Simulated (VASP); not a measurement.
# TiO2 (P4_2/mnm) in VASP: single point with PBE

Aim: the single point of TiO2 with PBE.

Program: VASP 6.6.1. These are calculated values, not measurements. Logs are shortened: lines on timing, memory, paths and dates and some standing lists are left out, and cuts for length are marked.

### 1 The cell of the first run

Symmetry: P4_2/mnm, No. 136, tetragonal system. Conventional cell: a = 4.643 Å, b = 4.643 Å, c = 2.964 Å, α = 90.00°, β = 90.00°, γ = 90.00°. Within 2.6 Å of Ti (site symmetry mmm) lie 6 O at 1.96 to 2.00 Å. Within 2.6 Å of O (site symmetry m2m) lie 3 Ti at 1.96 to 2.00 Å and 1 O at 2.56 Å.

### 2 Single point, PBE

File INCAR:

```
SYSTEM = TiO2
ALGO = Normal
EDIFF = 1E-6
ENCUT = 600
GGA = PE
GGA_COMPAT = .FALSE.
ISIF = 2
ISMEAR = 0
LASPH = .TRUE.
LCHARG = .TRUE.
LELF = .TRUE.
LREAL = .FALSE.
LVHAR = .TRUE.
LWAVE = .FALSE.
NBANDS = 33
NELM = 120
PREC = Accurate
SIGMA = 0.02
```

File KPOINTS:

```
Automatic mesh
0
Gamma
  6 6 10
  0.5 0.5 0.5
```

File POSCAR:

```
TiO2
1.0
    4.6433174474      0.0000000000      0.0000000000
    0.0000000000      4.6433174474      0.0000000000
    0.0000000000      0.0000000000      2.9638682987
Ti O
2 4
Direct
    0.5000000000      0.5000000000      0.0000000000
    0.0000000000      0.0000000000      0.5000000000
    0.6948714801      0.6948714801      0.5000000000
    0.8051285199      0.1948714801      0.0000000000
    0.1948714801      0.8051285199      0.0000000000
    0.3051285199      0.3051285199      0.5000000000
```

Potentials or basis: VASP PAW PBE potentials, release 64 (Ti_sv, O).

The run is started by

```console
> cat potpaw_PBE.64/Ti_sv/POTCAR potpaw_PBE.64/O/POTCAR > POTCAR
> mpirun -np 1 vasp_std > vasp.out
```

OUTCAR:

```text
SYSTEM = TiO2
   EDIFF = 1E-6
   ENCUT = 600
   GGA = PE
   ISIF = 2
   ISMEAR = 0
   LASPH = .TRUE.
   LREAL = .FALSE.
   NELM = 120
   PREC = Accurate

 ion  position               nearest neighbor table
   1  0.500  0.500  0.000-   3 1.96   6 1.96   3 1.96   6 1.96   5 2.00   4 2.00
   2  0.000  0.000  0.500-   4 1.96   5 1.96   4 1.96   5 1.96   3 2.00   6 2.00
   3  0.695  0.695  0.500-   1 1.96   1 1.96   2 2.00
   4  0.805  0.195  0.000-   2 1.96   2 1.96   1 2.00
   5  0.195  0.805  0.000-   2 1.96   2 1.96   1 2.00
   6  0.305  0.305  0.500-   1 1.96   1 1.96   2 2.00

  LATTYP: Found a simple tetragonal cell.
 ALAT       =     4.6433174474
 C/A-ratio  =     0.6383083501

  Lattice vectors:

 A1 = (   4.6433174474,   0.0000000000,   0.0000000000)
 A2 = (   0.0000000000,   4.6433174474,   0.0000000000)
 A3 = (   0.0000000000,   0.0000000000,   2.9638682987)

Analysis of symmetry for initial positions (statically):
=====================================================================
 Subroutine PRICEL returns:
 Original cell was already a primitive cell.

 Routine SETGRP: Setting up the symmetry group for a
 simple tetragonal supercell.

 Subroutine GETGRP returns: Found 16 space group operations
 (whereof  8 operations were pure point group operations)
 out of a pool of 16 trial point group operations.

The static configuration has the point symmetry D_2h.
 The point group associated with its full space group is D_4h.

Analysis of symmetry for dynamics (positions and initial velocities):
=====================================================================
 Subroutine PRICEL returns:
 Original cell was already a primitive cell.

 Routine SETGRP: Setting up the symmetry group for a
 simple tetragonal supercell.

 Subroutine GETGRP returns: Found 16 space group operations
 (whereof  8 operations were pure point group operations)
 out of a pool of 16 trial point group operations.

The dynamic configuration has the point symmetry D_2h.
 The point group associated with its full space group is D_4h.

 Subroutine INISYM returns: Found 16 space group operations
 (whereof  8 operations are pure point group operations),
 and found     1 'primitive' translations

----------------------------------------------------------------------------------------

                                     Primitive cell

  volume of cell :      63.9022

  direct lattice vectors                    reciprocal lattice vectors
     4.643317447  0.000000000  0.000000000     0.215363264  0.000000000  0.000000000
     0.000000000  4.643317447  0.000000000     0.000000000  0.215363264  0.000000000
     0.000000000  0.000000000  2.963868299     0.000000000  0.000000000  0.337396908

  length of vectors
     4.643317447  4.643317447  2.963868299     0.215363264  0.215363264  0.337396908

  position of ions in fractional coordinates (direct lattice)
     0.500000000  0.500000000  0.000000000
     0.000000000  0.000000000  0.500000000
     0.694871480  0.694871480  0.500000000
     0.805128520  0.194871480  0.000000000
     0.194871480  0.805128520  0.000000000
     0.305128520  0.305128520  0.500000000

  ion indices of the primitive-cell ions
   primitive index   ion index
                 1           1
                 2           2
                 3           3
                 4           4
                 5           5
                 6           6

----------------------------------------------------------------------------------------

 KPOINTS: Automatic mesh

Automatic generation of k-mesh.
 Grid dimensions read from file:
 generate k-points for:    6    6   10

 Generating k-lattice:

  Cartesian coordinates                     Fractional coordinates (reciprocal lattice)
     0.035893877  0.000000000  0.000000000     0.166666667  0.000000000  0.000000000
     0.000000000  0.035893877  0.000000000     0.000000000  0.166666667  0.000000000
     0.000000000  0.000000000  0.033739691     0.000000000  0.000000000  0.100000000

  Length of vectors
     0.035893877  0.035893877  0.033739691

  Shift w.r.t. Gamma in fractional coordinates (k-lattice)
     0.500000000  0.500000000  0.500000000

 Subroutine IBZKPT returns following result:
 ===========================================

 Found     30 irreducible k-points:

 Following reciprocal coordinates:
            Coordinates               Weight
  0.083333  0.083333  0.050000      8.000000
  0.250000  0.083333  0.050000     16.000000
  0.416667  0.083333  0.050000     16.000000
  0.250000  0.250000  0.050000      8.000000
  0.416667  0.250000  0.050000     16.000000
  0.416667  0.416667  0.050000      8.000000
[... 16 lines left out ...]
  0.416667  0.250000  0.350000     16.000000
  0.416667  0.416667  0.350000      8.000000
 [... further k-points ...]
   k-points           NKPTS =     30   k-points in BZ     NKDIM =     30   number of bands    NBANDS=     33
   number of dos      NEDOS =    301   number of ions     NIONS =      6
   total plane-waves  NPLWV =  38400
   dimension x,y,z NGX =    40 NGY =   40 NGZ =   24
   dimension x,y,z NGXF=    80 NGYF=   80 NGZF=   48
   ions per type =               2   4
   NGX,Y,Z   is equivalent  to a cutoff of  14.32, 14.32, 13.46 a.u.
   NGXF,Y,Z  is equivalent  to a cutoff of  28.64, 28.64, 26.92 a.u.
 SYSTEM =  TiO2
   PREC   = accura    normal or accurate (medium, high low for compatibility)
   ISTART =      0    job   : 0-new  1-cont  2-samecut
   ICHARG =      2    charge: 1-file 2-atom 10-const
   ISPIN  =      1    spin polarized calculation?
   LNONCOLLINEAR =      F non collinear calculations
   LSORBIT =      F    spin-orbit coupling
   LASPH  =      T    aspherical Exc in radial PAW
   ENCUT  =  600.0 eV  44.10 Ry    6.64 a.u.   9.27  9.27  5.92*2*pi/ulx,y,z
   NELM   =    120;   NELMIN=  2; NELMDL= -5     # of ELM steps
   EDIFF  = 0.1E-05   stopping-criterion for ELM
   LREAL  =      F    real-space projection
   EDIFFG = 0.1E-04   stopping-criterion for IOM
   NSW    =      0    number of steps for IOM
   IBRION =     -1    ionic relax: 0-MD 1-quasi-New 2-CG
   NFREE  =      0    steps in history (QN), initial steepest desc. (CG)
   ISIF   =      2    stress and relaxation
   ISYM   =      2    0-nonsym 1-usesym 2-fastsym
   POTIM  = 0.5000    time-step for ionic-motion
   TEBEG  =    0.0;   TEEND  =   0.0 temperature during run
   PSTRESS=    0.0 pullay stress
   NELECT =      48.0000    total number of electrons
   NUPDOWN=      -1.0000    fix difference up-down
   EMIN   =  10.00;   EMAX   =-10.00  energy-range for DOS
   EFERMI =   0.00;   METHOD = LEGACY
   ISMEAR =     0;   SIGMA  =   0.02  broadening in eV -4-tet -1-fermi 0-gaus
   EFERMI_NEDOS =   21; number of points for ismear=-14 and -15
   IALGO  =     38    algorithm
   IMIX   =      4    mixing-type and parameters
     AMIX     =   0.40;   BMIX     =  1.00
     AMIX_MAG =   1.60;   BMIX_MAG =  1.00
  volume/ion in A,a.u.               =      10.65        71.87
  Fermi-wavevector in a.u.,A,eV,Ry     =   1.488161  2.812217 30.131792  2.214624
  Thomas-Fermi vector in A             =   2.601231
   LORBIT       =      0    0 simple, 1 ext, 2 COOP (PROOUT), +10 PAW based schemes
   GGA     = PE    functional components
   LHFCALC =     F    Hartree Fock is set to
   AEXX    =    0.0000 exact exchange contribution
   IVDW    =     0    specifies the selected vdW correction
   LEPSILON=     F    determine dielectric tensor
   LRPA    =     F    only Hartree local field effects (RPA)
 non-spin polarized calculation
 Gauss-broadening in eV      SIGMA  =   0.02
  energy-cutoff  :      600.00
  volume of cell :       63.90
 maximum number of plane-waves:      2146
 NGX is ok and might be reduce to    40

 number of electron      47.9999980 magnetization

 Free energy of the ion-electron system (eV)
  ---------------------------------------------------
  ext. energy  EPLUGINS =         0.00000000
  ---------------------------------------------------
  free energy    TOTEN  =       -53.68458633 eV

  energy without entropy =      -53.68458633  energy(sigma->0) =      -53.68458633

 E-fermi :   4.7602     XC(G=0): -11.2845

 val. band max:        4.5222960298   @ k =   0.0833   0.0833   0.0500
 cond. band min:       6.4991594929   @ k =   0.4167   0.0833   0.4500
 fundamental gap:      1.9768634631
 Fermi energy:         4.7602487735

 k-point     1 :       0.0833    0.0833    0.0500
  band No.  band energies     occupation
      1     -52.3827      2.00000
      2     -52.3690      2.00000
      3     -28.6693      2.00000
      4     -28.6599      2.00000
      5     -28.5305      2.00000
      6     -28.5204      2.00000
[... 25 lines left out ...]
     32      10.9152      0.00000
     33      11.0025      0.00000

 k-point     2 :       0.2500    0.0833    0.0500
  band No.  band energies     occupation
      1     -52.3808      2.00000
      2     -52.3708      2.00000
      3     -28.6624      2.00000
      4     -28.6385      2.00000
      5     -28.5539      2.00000
      6     -28.5288      2.00000
[... 25 lines left out ...]
     32      10.7320      0.00000
     33      10.9214      0.00000

 k-point     3 :       0.4167    0.0833    0.0500
  band No.  band energies     occupation
      1     -52.3777      2.00000
      2     -52.3740      2.00000
      3     -28.6421      2.00000
      4     -28.6239      2.00000
      5     -28.5698      2.00000
      6     -28.5512      2.00000
[... 25 lines left out ...]
     32      10.5964      0.00000
     33      10.7549      0.00000

 k-point     4 :       0.2500    0.2500    0.0500
  band No.  band energies     occupation
      1     -52.3795      2.00000
      2     -52.3722      2.00000
      3     -28.6738      2.00000
      4     -28.6242      2.00000
      5     -28.5696      2.00000
      6     -28.5176      2.00000
[... 673 lines left out ...]
     32      10.2538      0.00000
     33      10.4382      0.00000

 k-point    23 :       0.4167    0.2500    0.3500
  band No.  band energies     occupation
      1     -52.3466      2.00000
      2     -52.3454      2.00000
      3     -28.8141      2.00000
      4     -28.8097      2.00000
      5     -28.5737      2.00000
      6     -28.5596      2.00000
[... 25 lines left out ...]
     32       9.9268      0.00000
     33      10.8227      0.00000

 k-point    24 :       0.4167    0.4167    0.3500
  band No.  band energies     occupation
      1     -52.3462      2.00000
      2     -52.3458      2.00000
      3     -28.8089      2.00000
      4     -28.8067      2.00000
      5     -28.5808      2.00000
      6     -28.5751      2.00000
[... 25 lines left out ...]
     32      10.3583      0.00000
     33      10.4287      0.00000

 [... further k-points ...]
[... 5 lines left out ...]
  --------------------------------------------------------------------------------------
  -------------------------------------------------------------------------------------
  Total        0.1405102      0.1405102      0.2588968     -0.0000000      0.0000000      0.0000000
  in kB        3.5229196      3.5229196      6.4911497     -0.0000000      0.0000000      0.0000000
  external PRESSURE =       4.5123296 kB  Pullay stress =       0.0000000 kB

 VOLUME and BASIS-vectors are now :
 -----------------------------------------------------------------------------
  energy-cutoff  :      600.00
  volume of cell :       63.90
      direct lattice vectors                 reciprocal lattice vectors
     4.643317447  0.000000000  0.000000000     0.215363264  0.000000000  0.000000000
     0.000000000  4.643317447  0.000000000     0.000000000  0.215363264  0.000000000
     0.000000000  0.000000000  2.963868299     0.000000000  0.000000000  0.337396908

 POSITION                                       TOTAL-FORCE (eV/Angst)
 -----------------------------------------------------------------------------------
      2.32166      2.32166      0.00000         0.000000      0.000000      0.000000
      0.00000      0.00000      1.48193         0.000000      0.000000      0.000000
      3.22651      3.22651      1.48193         0.018965      0.018965     -0.000000
      3.73847      0.90485      0.00000        -0.018965      0.018965     -0.000000
      0.90485      3.73847      0.00000         0.018965     -0.018965      0.000000
      1.41681      1.41681      1.48193        -0.018965     -0.018965      0.000000
 -----------------------------------------------------------------------------------
    total drift:                               -0.000000     -0.000000     -0.000000

  FREE ENERGIE OF THE ION-ELECTRON SYSTEM (eV)
  ---------------------------------------------------
  free  energy   TOTEN  =       -53.6845863338 eV

  energy  without entropy=      -53.6845863338  energy(sigma->0) =      -53.68458633
```

It took 2.3 min on 1 thread of Intel Xeon (Emerald Rapids), shared host; peak memory 0.22 GiB.

Results:

```
Free energy            : -53.6846 eV
Pressure               : 0.5 GPa
Largest force          : 0.027 eV/Å
Band gap on the k mesh : 1.98 eV (least direct gap 2.00 eV)
```

Forces on the atoms (eV/Å):
```
Ti   0.000  0.000  0.000
Ti   0.000  0.000  0.000
O    0.019  0.019  0.000
O   -0.019  0.019  0.000
O    0.019 -0.019  0.000
O   -0.019 -0.019  0.000
```

Stress tensor (GPa, compression positive):
```
0.35 0.00 0.00
0.00 0.35 0.00
0.00 0.00 0.65
```

Caveat: a shifted mesh leaves out Γ, where band edges can lie. A k mesh can miss the band edges.
